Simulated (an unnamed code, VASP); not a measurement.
**One calculation of Ni, two programs**

```
Ni
1.0
     0.00000    1.71246    1.71246
     1.71246    0.00000    1.71246
     1.71246    1.71246    0.00000
Ni
1
Direct
  0.00000 0.00000 0.00000
```

Alike in both runs: task single point; functional LDA; k mesh 8 × 8 × 8; occupations fermi-dirac, width 0.05 eV; collinear spin.

```csv
,VASP,unnamed code
version,VASP 6.6.1,unnamed code
potentials or method,"VASP PAW LDA potentials, release 64 (Ni), cutoff 520 eV","plane waves (420 eV) with PAW, scalar-relativistic"
valence electrons in the cell,10,18
```

|  | VASP | unnamed code | unnamed code less VASP |
| --- | --- | --- | --- |
| pressure (GPa) | 0.2 | 0.3 | +0.10 |
| net moment per atom (μB) | 0.70 | 0.70 | 0.000 |
| size of the moment on the site where the two differ most (μB) | 0.70 | 0.72 | +0.026 |

LDA's correlation is that of Perdew and Zunger in VASP and of Perdew and Wang (1992) in the unnamed code. Site moments also hang on the region over which each program counts them. VASP's potentials hold 10 valence electrons a cell and the unnamed code's 18, so a difference there can come from the potentials and not from the codes.

The k mesh is coarse, so the values compare programs but aren't converged.

Cost of the runs:

|  | VASP | unnamed code |
| --- | --- | --- |
| wall time | not given | 0.74 s |
| run on | 1 core | 2 threads |
| processor | Intel Xeon Platinum 8488C (Sapphire Rapids) | Arm Neoverse V2 |
| launch command | `mpirun -np 1 vasp_std > vasp.out` | `dft run input.yaml --threads 2 --pin off --max-ram 5120MiB --backend cpu --events-out ev --progress --plain --runs-dir out` |

Each time is that of a single run on a host shared with other jobs, which can slow it. A time includes anything else that the run computed. The unnamed code was a development build. These times show the scale of the cost.
